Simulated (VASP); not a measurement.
# In3GaSb2N2 (P4/mmm) in VASP: relaxation of cell and atoms with PBE

Aim: the relaxation of cell and atoms of In3GaSb2N2 with PBE.

Everything below comes from runs of VASP 6.6.1. Logs are shortened: lines on timing, memory, paths and dates and some standing lists are left out, and cuts for length are marked.

## Step 1: The cell of the first run

It takes space group P4/mmm (No. 123, tetragonal). The conventional cell has a = 4.617 Å, b = 4.617 Å, c = 8.177 Å, α = 90.00°, β = 90.00°, γ = 90.00°. In (site symmetry 4mm) has 1 In at 2.18 Å and 4 Sb at 2.99 Å within 3.0 Å. Within 2.9 Å of In (site symmetry 4/mmm) lie 2 In at 2.18 Å and 4 N at 2.31 Å. Ga (site symmetry 4/mmm) has 4 N at 2.31 Å within 3.1 Å. Within 3.9 Å of Sb (site symmetry mmm) lie 4 In at 2.99 Å and 4 Sb at 3.26 Å. N (site symmetry mmm) has 6 In at 2.31 to 3.18 Å and 2 Ga at 2.31 Å and 4 N at 3.26 Å within 3.3 Å.

The cell was generated, and may not be a known phase.

## Step 2: Relaxation of cell and atoms, PBE

File INCAR:

```
SYSTEM = In3GaSb2N2
PREC = Accurate
ENCUT = 700
EDIFF = 1E-7
ISMEAR = 0
SIGMA = 0.15
LREAL = .FALSE.
LASPH = .TRUE.
NELM = 120
ALGO = Normal
ISIF = 3
LWAVE = .FALSE.
LCHARG = .FALSE.
GGA = PE
IBRION = 2
NSW = 36
EDIFFG = -0.08
GGA_COMPAT = .FALSE.
NELMIN = 4
```

File KPOINTS:

```
Automatic mesh
0
G
  3 3 2
  0 0 0
```

File POSCAR:

```
In3GaSb2N2
1.0
    4.6172675600      0.0000000000      0.0000000000
    0.0000000000      4.6172675600      0.0000000000
    0.0000000000      0.0000000000      8.1766611400
In Ga Sb N
3 1 2 2
Direct
    0.0000000000      0.0000000000      0.7331634700
    0.0000000000      0.0000000000      0.2668365300
    0.0000000000      0.0000000000      0.0000000000
    0.5000000000      0.5000000000      0.0000000000
    0.5000000000      0.0000000000      0.5000000000
    0.0000000000      0.5000000000      0.5000000000
    0.5000000000      0.0000000000      0.0000000000
    0.0000000000      0.5000000000      0.0000000000
```

Potentials or basis: VASP PAW PBE potentials, release 64 (In_d, Ga_d, Sb_d_GW, N).

Launch:

```
$ cat potpaw_PBE.64/In_d/POTCAR potpaw_PBE.64/Ga_d/POTCAR potpaw_PBE.64/Sb_d_GW/POTCAR potpaw_PBE.64/N/POTCAR > POTCAR
$ mpirun -np 1 vasp_std > vasp.out
```

OUTCAR:

```text
SYSTEM = In3GaSb2N2
   PREC = Accurate
   ENCUT = 700
   EDIFF = 1E-7
   ISMEAR = 0
   LREAL = .FALSE.
   LASPH = .TRUE.
   NELM = 120
   ISIF = 3
   GGA = PE
   IBRION = 2
   NSW = 36
   EDIFFG = -0.08
   NELMIN = 4

 ion  position               nearest neighbor table
   1  0.000  0.000  0.733-   3 2.18   5 2.99   6 2.99   6 2.99   5 2.99   2 3.81
   2  0.000  0.000  0.267-   3 2.18   5 2.99   6 2.99   6 2.99   5 2.99   1 3.81
   3  0.000  0.000  0.000-   1 2.18   2 2.18   7 2.31   8 2.31   8 2.31   7 2.31   4 3.26   4 3.26
                             4 3.26   4 3.26
   4  0.500  0.500  0.000-   7 2.31   8 2.31   7 2.31   8 2.31   3 3.26   3 3.26   3 3.26   3 3.26

   5  0.500  0.000  0.500-   1 2.99   2 2.99   1 2.99   2 2.99   6 3.26   6 3.26   6 3.26   6 3.26

   6  0.000  0.500  0.500-   1 2.99   2 2.99   1 2.99   2 2.99   5 3.26   5 3.26   5 3.26   5 3.26

   7  0.500  0.000  0.000-   3 2.31   4 2.31   4 2.31   3 2.31
   8  0.000  0.500  0.000-   3 2.31   4 2.31   3 2.31   4 2.31

  LATTYP: Found a simple tetragonal cell.
 ALAT       =     4.6172675600
 C/A-ratio  =     1.7708874424

  Lattice vectors:

 A1 = (   4.6172675600,   0.0000000000,   0.0000000000)
 A2 = (   0.0000000000,   4.6172675600,   0.0000000000)
 A3 = (   0.0000000000,   0.0000000000,   8.1766611400)

Analysis of symmetry for initial positions (statically):
=====================================================================
 Subroutine PRICEL returns:
 Original cell was already a primitive cell.

 Routine SETGRP: Setting up the symmetry group for a
 simple tetragonal supercell.

 Subroutine GETGRP returns: Found 16 space group operations
 (whereof 16 operations were pure point group operations)
 out of a pool of 16 trial point group operations.

The static configuration has the point symmetry D_4h.

Analysis of symmetry for dynamics (positions and initial velocities):
=====================================================================
 Subroutine PRICEL returns:
 Original cell was already a primitive cell.

 Routine SETGRP: Setting up the symmetry group for a
 simple tetragonal supercell.

 Subroutine GETGRP returns: Found 16 space group operations
 (whereof 16 operations were pure point group operations)
 out of a pool of 16 trial point group operations.

The dynamic configuration has the point symmetry D_4h.

 Subroutine INISYM returns: Found 16 space group operations
 (whereof 16 operations are pure point group operations),
 and found     1 'primitive' translations

----------------------------------------------------------------------------------------

                                     Primitive cell

  volume of cell :     174.3195

  direct lattice vectors                    reciprocal lattice vectors
     4.617267560  0.000000000  0.000000000     0.216578309  0.000000000  0.000000000
     0.000000000  4.617267560  0.000000000     0.000000000  0.216578309  0.000000000
     0.000000000  0.000000000  8.176661140     0.000000000  0.000000000  0.122299308

  length of vectors
     4.617267560  4.617267560  8.176661140     0.216578309  0.216578309  0.122299308

  position of ions in fractional coordinates (direct lattice)
     0.000000000  0.000000000  0.733163470
     0.000000000  0.000000000  0.266836530
     0.000000000  0.000000000  0.000000000
     0.500000000  0.500000000  0.000000000
     0.500000000  0.000000000  0.500000000
     0.000000000  0.500000000  0.500000000
     0.500000000  0.000000000  0.000000000
     0.000000000  0.500000000  0.000000000

  ion indices of the primitive-cell ions
   primitive index   ion index
                 1           1
                 2           2
                 3           3
                 4           4
                 5           5
                 6           6
                 7           7
                 8           8

----------------------------------------------------------------------------------------

 KPOINTS: Automatic mesh

Automatic generation of k-mesh.
 Grid dimensions read from file:
 generate k-points for:    3    3    2

 Generating k-lattice:

  Cartesian coordinates                     Fractional coordinates (reciprocal lattice)
     0.072192770  0.000000000  0.000000000     0.333333333  0.000000000  0.000000000
     0.000000000  0.072192770  0.000000000     0.000000000  0.333333333  0.000000000
     0.000000000  0.000000000  0.061149654     0.000000000  0.000000000  0.500000000

  Length of vectors
     0.072192770  0.072192770  0.061149654

  Shift w.r.t. Gamma in fractional coordinates (k-lattice)
     0.000000000  0.000000000  0.000000000

 Subroutine IBZKPT returns following result:
 ===========================================

 Found      6 irreducible k-points:

 Following reciprocal coordinates:
            Coordinates               Weight
  0.000000  0.000000  0.000000      1.000000
  0.333333  0.000000  0.000000      4.000000
  0.333333  0.333333  0.000000      4.000000
  0.000000  0.000000  0.500000      1.000000
  0.333333  0.000000  0.500000      4.000000
  0.333333  0.333333  0.500000      4.000000
   k-points           NKPTS =      6   k-points in BZ     NKDIM =      6   number of bands    NBANDS=     55
   number of dos      NEDOS =    301   number of ions     NIONS =      8
   total plane-waves  NPLWV = 115200
   dimension x,y,z NGX =    40 NGY =   40 NGZ =   72
   dimension x,y,z NGXF=    80 NGYF=   80 NGZF=  144
   ions per type =               3   1   2   2
   NGX,Y,Z   is equivalent  to a cutoff of  14.40, 14.40, 14.64 a.u.
   NGXF,Y,Z  is equivalent  to a cutoff of  28.80, 28.80, 29.28 a.u.
 SYSTEM =  In3GaSb2N2
   PREC   = accura    normal or accurate (medium, high low for compatibility)
   ISTART =      0    job   : 0-new  1-cont  2-samecut
   ICHARG =      2    charge: 1-file 2-atom 10-const
   ISPIN  =      1    spin polarized calculation?
   LNONCOLLINEAR =      F non collinear calculations
   LSORBIT =      F    spin-orbit coupling
   LASPH  =      T    aspherical Exc in radial PAW
   ENCUT  =  700.0 eV  51.45 Ry    7.17 a.u.   9.96  9.96 17.64*2*pi/ulx,y,z
   NELM   =    120;   NELMIN=  4; NELMDL= -5     # of ELM steps
   EDIFF  = 0.1E-06   stopping-criterion for ELM
   LREAL  =      F    real-space projection
   EDIFFG = -.8E-01   stopping-criterion for IOM
   NSW    =     36    number of steps for IOM
   IBRION =      2    ionic relax: 0-MD 1-quasi-New 2-CG
   NFREE  =      1    steps in history (QN), initial steepest desc. (CG)
   ISIF   =      3    stress and relaxation
   ISYM   =      2    0-nonsym 1-usesym 2-fastsym
   POTIM  = 0.5000    time-step for ionic-motion
   TEBEG  =    0.0;   TEEND  =   0.0 temperature during run
   PSTRESS=    0.0 pullay stress
   NELECT =      92.0000    total number of electrons
   NUPDOWN=      -1.0000    fix difference up-down
   EMIN   =  10.00;   EMAX   =-10.00  energy-range for DOS
   EFERMI =   0.00;   METHOD = LEGACY
   ISMEAR =     0;   SIGMA  =   0.15  broadening in eV -4-tet -1-fermi 0-gaus
   EFERMI_NEDOS =   21; number of points for ismear=-14 and -15
   IALGO  =     38    algorithm
   IMIX   =      4    mixing-type and parameters
     AMIX     =   0.40;   BMIX     =  1.00
     AMIX_MAG =   1.60;   BMIX_MAG =  1.00
  volume/ion in A,a.u.               =      21.79       147.05
  Fermi-wavevector in a.u.,A,eV,Ry     =   1.322986  2.500082 23.814186  1.750293
  Thomas-Fermi vector in A             =   2.452628
   LORBIT       =      0    0 simple, 1 ext, 2 COOP (PROOUT), +10 PAW based schemes
   GGA     = PE    functional components
   LHFCALC =     F    Hartree Fock is set to
   AEXX    =    0.0000 exact exchange contribution
   IVDW    =     0    specifies the selected vdW correction
   LEPSILON=     F    determine dielectric tensor
   LRPA    =     F    only Hartree local field effects (RPA)
 conjugate gradient relaxation of ions
 non-spin polarized calculation
 Gauss-broadening in eV      SIGMA  =   0.15
  energy-cutoff  :      700.00
  volume of cell :      174.32
 maximum number of plane-waves:      7358
 NGX is ok and might be reduce to    40

--------------------------------------- Ionic step        1  -------------------------------------------

 number of electron      91.9999993 magnetization

 Free energy of the ion-electron system (eV)
  ---------------------------------------------------
  ext. energy  EPLUGINS =         0.00000000
  ---------------------------------------------------
  free energy    TOTEN  =       -25.78734639 eV

  energy without entropy =      -25.71323844  energy(sigma->0) =      -25.75029242

 E-fermi :   5.9553     XC(G=0): -10.0953

 val. band max:        5.9523783218   @ k =   0.3333   0.0000   0.5000
 cond. band min:       6.0654519794   @ k =   0.3333   0.0000   0.0000
 fundamental gap:      0.1130736576
 Fermi energy:         5.9553004912

 k-point     1 :       0.0000    0.0000    0.0000
  band No.  band energies     occupation
      1     -23.3519      2.00000
      2     -23.3230      2.00000
      3     -23.2702      2.00000
      4     -23.2702      2.00000
      5     -23.2600      2.00000
      6     -23.2391      2.00000
[... 456 lines left out ...]
  FREE ENERGIE OF THE ION-ELECTRON SYSTEM (eV)
  ---------------------------------------------------
  free  energy   TOTEN  =       -31.1126986139 eV

  energy  without entropy=      -31.0762460490  energy(sigma->0) =      -31.09447233

 E-fermi :   4.9828     XC(G=0):  -9.2479

 val. band max:        4.8517805642   @ k =   0.3333   0.3333   0.5000
 cond. band min:       4.9994099897   @ k =   0.0000   0.0000   0.0000
 fundamental gap:      0.1476294255
 Fermi energy:         4.9827552761

 k-point     1 :       0.0000    0.0000    0.0000
  band No.  band energies     occupation
      1     -25.0689      2.00000
      2     -24.9575      2.00000
      3     -24.8111      2.00000
      4     -24.8046      2.00000
      5     -24.8046      2.00000
      6     -24.7967      2.00000
[... 337 lines left out ...]
     54       8.5558      0.00000
     55       8.5737      0.00000

[... ionic steps 4 to 17 ...]

--------------------------------------- Ionic step       18  -------------------------------------------

 number of electron      91.9999982 magnetization

------------------------ aborting loop because EDIFF is reached ----------------------------------------

  FORCE on cell =-STRESS in cart. coord.  units (eV):
  Direction    XX          YY          ZZ          XY          YZ          ZX
  --------------------------------------------------------------------------------------
  -------------------------------------------------------------------------------------
  Total        0.1259087      0.1259087     -0.0942227      0.0000000     -0.0000000      0.0000000
  in kB        0.9306037      0.9306037     -0.6964095      0.0000000     -0.0000000      0.0000000
  external PRESSURE =       0.3882659 kB  Pullay stress =       0.0000000 kB
[... 69 lines left out ...]
  energy  without entropy=      -32.4070276483  energy(sigma->0) =      -32.41710363

--------------------------------------- Ionic step       20  -------------------------------------------

 number of electron      91.9999967 magnetization

 Free energy of the ion-electron system (eV)
  ---------------------------------------------------
  ext. energy  EPLUGINS =         0.00000000
  ---------------------------------------------------
  free energy    TOTEN  =       -32.42962352 eV

  energy without entropy =      -32.40882947  energy(sigma->0) =      -32.41922650

 E-fermi :   4.1536     XC(G=0):  -8.9868

 val. band max:        4.0909725652   @ k =   0.0000   0.0000   0.0000
 cond. band min:       4.8831674136   @ k =   0.3333   0.0000   0.0000
 fundamental gap:      0.7921948485
 Fermi energy:         4.1536355854

 k-point     1 :       0.0000    0.0000    0.0000
  band No.  band energies     occupation
      1     -25.2662      2.00000
      2     -25.1780      2.00000
      3     -25.0568      2.00000
      4     -25.0451      2.00000
      5     -25.0451      2.00000
      6     -25.0451      2.00000
[... 372 lines left out ...]
  FREE ENERGIE OF THE ION-ELECTRON SYSTEM (eV)
  ---------------------------------------------------
  free  energy   TOTEN  =       -32.4296235207 eV

  energy  without entropy=      -32.4088294731  energy(sigma->0) =      -32.41922650

 reached required accuracy - stopping structural energy minimisation
```

It took 42 min on 1 thread of Intel Xeon Platinum 8375C at 2.90GHz (Ice Lake), shared host; peak memory 0.42 GiB.

Results:

| Quantity | Value |
| --- | --- |
| Free energy | -32.4296 eV |
| Relaxed volume | 26.83 Å³/atom |
| Relaxed cell | a = 4.311 Å, b = 4.311 Å, c = 11.548 Å, α = 90.00°, β = 90.00°, γ = 90.00° |
| Space group after relaxing (to 0.1 Å) | P4/mmm (No. 123) |
| Energy gained by relaxing | 830.3 meV/atom |
| Ionic steps | 20 |
| Pressure after relaxing | 0.0 GPa |
| Largest force after relaxing | 0.047 eV/Å |
| Band gap on the k mesh | 0.09 eV (least direct gap 0.47 eV) |

Forces on the atoms (eV/Å):
```
In   0.000  0.000  0.047
In   0.000  0.000 -0.047
In   0.000  0.000  0.000
Ga   0.000  0.000  0.000
Sb   0.000  0.000  0.000
Sb   0.000  0.000  0.000
N    0.000  0.000  0.000
N    0.000  0.000  0.000
```

Stress tensor (GPa, compression positive):
```
-0.17  0.00  0.00
 0.00 -0.17  0.00
 0.00  0.00  0.20
```

The path:
```tsv
step	energy change (eV)	largest force (eV/Å)	pressure (GPa)	volume (Å³)
1	0.0000	8.8774	13.70	174.32
2	-5.4140	1.5325	-1.10	219.05
3	-5.3254	1.0143	-0.54	202.01
4	-5.3771	1.5825	-0.96	217.58
5	-5.3981	1.5282	-0.97	214.17
6	-5.8169	1.4999	0.63	210.08
7	-5.9664	0.7591	8.71	196.67
8	-6.1807	1.3699	3.30	204.43
9	-6.2183	1.1498	5.63	200.62
10	-6.3665	0.7352	4.84	204.18
11	-6.4326	0.2014	3.92	208.77
12	-6.5713	0.1824	1.85	213.71
13	-6.6220	0.1586	-0.43	220.25
14	-6.6230	0.1615	-0.19	219.48
15	-6.6230	0.1623	-0.12	219.26
16	-6.6245	0.1609	-0.11	219.02
17	-6.6288	0.1570	-0.06	218.27
18	-6.6353	0.1477	0.04	216.77
19	-6.6398	0.1170	0.27	213.77
20	-6.6423	0.0469	-0.05	214.64
```

Final structure:
```cif
data_structure
_symmetry_space_group_name_H-M 'P 1'
_symmetry_Int_Tables_number 1
_cell_length_a 4.3113
_cell_length_b 4.3113
_cell_length_c 11.5480
_cell_angle_alpha 90.000
_cell_angle_beta 90.000
_cell_angle_gamma 90.000
_cell_volume 214.64
loop_
_atom_site_label
_atom_site_type_symbol
_atom_site_fract_x
_atom_site_fract_y
_atom_site_fract_z
_atom_site_occupancy
In1 In 0.00000 0.00000 0.71770 1
In2 In 0.00000 0.00000 0.28230 1
In3 In 0.00000 0.00000 0.00000 1
Ga1 Ga 0.50000 0.50000 0.00000 1
Sb1 Sb 0.50000 0.00000 0.50000 1
Sb2 Sb 0.00000 0.50000 0.50000 1
N1 N 0.50000 0.00000 0.00000 1
N2 N 0.00000 0.50000 0.00000 1
```

Caveat: the k points lie up to 0.49 Å⁻¹ apart in the final cell; the volume moved by over 15 % at a fixed basis, so the end points are rough; the smearing spreads over this small gap; semilocal functionals underestimate gaps, and a narrow one can read as zero; spin-orbit coupling is left out, which moves the levels of the heavy elements; the relaxation stopped at a loose force limit of 0.08 eV/Å, so its end isn't a converged minimum.

The gap in the log of VASP goes by the Fermi energy; the results here count the filled bands.